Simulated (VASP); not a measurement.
Wanted: the native input for a VASP 6.6.1 run.

| Quantity | Value |
| --- | --- |
| Task | relaxation of cell and atoms |
| Functional | PBE |
| Potentials or basis | VASP PAW PBE potentials, release 64 (Zr_sv) |
| Cutoff | 600 eV |
| k mesh | 16 × 16 × 16 |
| Occupations | fermi-dirac, width 0.1 eV |
| Spin | no spin polarisation |
| Target pressure | 200 GPa |
| Dipole correction | no |
| Further INCAR settings | ALGO = Normal; EDIFF = 1e-06; IBRION = 2; EDIFFG = -0.005; NSW = 60; ISIF = 3 |

The structure of Zr lies in POSCAR:

```
Zr
1.0
    2.2721754899      0.0000000000      0.0000000000
    0.0000000000      2.2721754899      0.0000000000
    0.0000000000      0.0000000000      2.2721754899
Zr
1
Direct
    0.0000000000      0.0000000000      0.0000000000
```

This isn't the form of Zr at room conditions, which is hcp.

One way to write it, as run:

INCAR

```
PREC = Accurate ; ENCUT = 600
EDIFF = 1E-6 ; ISMEAR = -1
SIGMA = 0.1 ; LREAL = F
LASPH = T ; NELM = 80
ALGO = Normal ; ISIF = 3
LWAVE = F ; LCHARG = F
GGA = PE ; IBRION = 2
NSW = 60 ; EDIFFG = -0.005
PSTRESS = 2000.0
```

KPOINTS

```
Automatic mesh
0
Gamma
  16 16 16
```

Potentials or basis: VASP PAW PBE potentials, release 64 (Zr_sv).

Launch:

```sh
$ cat potpaw_PBE.64/Zr_sv/POTCAR > POTCAR
$ mpirun -np 1 vasp_std > vasp.out
```

It gave:

The relaxed volume is 12.07 Å³/atom. The relaxed cell is a = 2.294 Å, b = 2.294 Å, c = 2.294 Å, α = 90.00°, β = 90.00°, γ = 90.00°, the space group after relaxing (to 0.1 Å) is Pm-3m (No. 221) and the energy change on relaxing (the run minimises the enthalpy) is -442.8 meV/atom. The ionic steps are 4, the pressure after relaxing is 200.0 GPa and the band gap on the k mesh is zero (bands 6 and 7 overlap by 7.38 eV).

Caveat: the cell is relaxed towards a set pressure, so the run minimises the enthalpy, not the energy.

Wall time 43 s on 1 thread of Intel(R) Xeon(R) Platinum 8488C (Sapphire Rapids), with other jobs on the host, peak memory 0.15 GiB.
